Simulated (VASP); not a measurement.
Here is a VASP 6.6.1 calculation.

The input INCAR:

```
PREC = Accurate
ENCUT = 500
EDIFF = 1E-6
ISMEAR = 0
SIGMA = 0.05
LREAL = F
LASPH = T
NELM = 120
ALGO = Normal
ISIF = 2
LWAVE = F
LCHARG = T
GGA = PE
LELF = T
LVHAR = T
NBANDS = 20
GGA_COMPAT = F
```

Contents of KPOINTS:

```
regular mesh
0
Gamma
  8 8 8
```

POSCAR

```
RaSbPt
1.0
    4.6242858306      0.0000000000      0.0000000000
   -2.3121429153      4.0047490037      0.0000000000
    0.0000000000      0.0000000000      5.1524619212
Ra Pt Sb
1 1 1
Direct
    0.0000000000      0.0000000000      0.0000000000
    0.3333333333      0.6666666667      0.5000000000
    0.6666666667      0.3333333333      0.5000000000
```

Potentials or basis: VASP PAW PBE potentials, release 64 (Ra_sv, Pt, Sb).

Command:

```bash
$ cat potpaw_PBE.64/Ra_sv/POTCAR potpaw_PBE.64/Pt/POTCAR potpaw_PBE.64/Sb/POTCAR > POTCAR
$ mpirun -np 1 vasp_std > vasp.out
```

Q: What does it give for the band gap on the k mesh?

A: Zero (an odd number of electrons rules out a gap without spin polarisation).

Q: What does it give for the pressure?

A: 0.0 GPa.

Caveat: spin-orbit coupling is left out, which moves the levels of the heavy elements.

Timing: the PBE single point behind this (3 atoms in its input) took 2.6 min of wall time on one MPI rank of Intel Xeon 8259CL. The host was shared with other jobs, which can slow a run.
